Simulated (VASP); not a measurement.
## Si2W: relaxation of cell and atoms with PBE

Si2W:

```xyz
3
Lattice="3.7523 0.0000 0.0000 -1.8762 3.2496 0.0000 0.0000 0.0000 4.0779" Properties=species:S:1:pos:R:3 pbc="T T T"
Si    0.0000    2.1664    0.0000
Si    1.8762    1.0832    0.0000
W     0.0000    0.0000    0.0000
```

The cell was generated, and may not be a known phase.

```
Program                : VASP 6.6.1
Task                   : relaxation of cell and atoms
Functional             : PBE
Potentials or basis    : VASP PAW PBE potentials, release 64 (Si, W_sv)
Cutoff                 : 500 eV
k mesh                 : 6 × 6 × 4
Occupations            : gaussian, width 0.1 eV
Spin                   : no spin polarisation
Dipole correction      : no
Further INCAR settings : ALGO = Normal; EDIFF = 1e-07; IBRION = 2; EDIFFG = -0.04; NSW = 90; ISIF = 3
```

The relaxed volume is 15.68 Å³/atom and the relaxed cell is a = 4.497 Å, b = 4.497 Å, c = 2.686 Å, α = 90.00°, β = 90.00°, γ = 120.00°. The space group after relaxing (to 0.1 Å) is P6/mmm (No. 191). The pressure after relaxing is 0.0 GPa and the band gap on the k mesh is zero (bands 11 and 12 overlap by 3.31 eV).

Final structure:
```yaml
crystal:
  lattice:
    - [4.49709, 0.00000, 0.00000]
    - [-2.24854, 3.89459, 0.00000]
    - [0.00000, 0.00000, 2.68593]
  atoms:
    - { symbol: Si, position: [0.33333, 0.66667, 0.00000] }
    - { symbol: Si, position: [0.66667, 0.33333, 0.00000] }
    - { symbol: W, position: [0.00000, 0.00000, 0.00000] }
```

Levels at points of the mesh, in eV from the Fermi level:
```tsv
k point	band 7	band 8	band 9	band 10	band 11	band 12	band 13	band 14	band 15
(0.00, 0.00, 0.00)	-5.57	-4.68	-3.44	-0.26	-0.26	2.95	3.90	4.61	4.61
(0.50, 0.00, 0.00)	-4.79	-4.51	-2.86	-2.02	2.05	2.36	2.84	3.65	5.87
(0.00, 0.00, 0.50)	-3.52	-3.52	-2.17	-2.17	-0.05	0.20	3.05	3.05	3.96
(0.50, 0.00, 0.50)	-5.64	-3.04	-2.66	-1.96	-1.57	-0.76	1.21	2.82	4.95
```

It took 3 min on 1 thread of Intel Xeon 8481C, with other jobs on the host, peak memory 0.18 GiB.

Caveat: the k points lie up to 0.58 Å⁻¹ apart in the final cell, too coarse for converged energies and pressures of a metal; a cell axis changed by over 15 % at a fixed basis, so the end point is rough; spin-orbit coupling is left out, which moves the levels of the heavy elements.
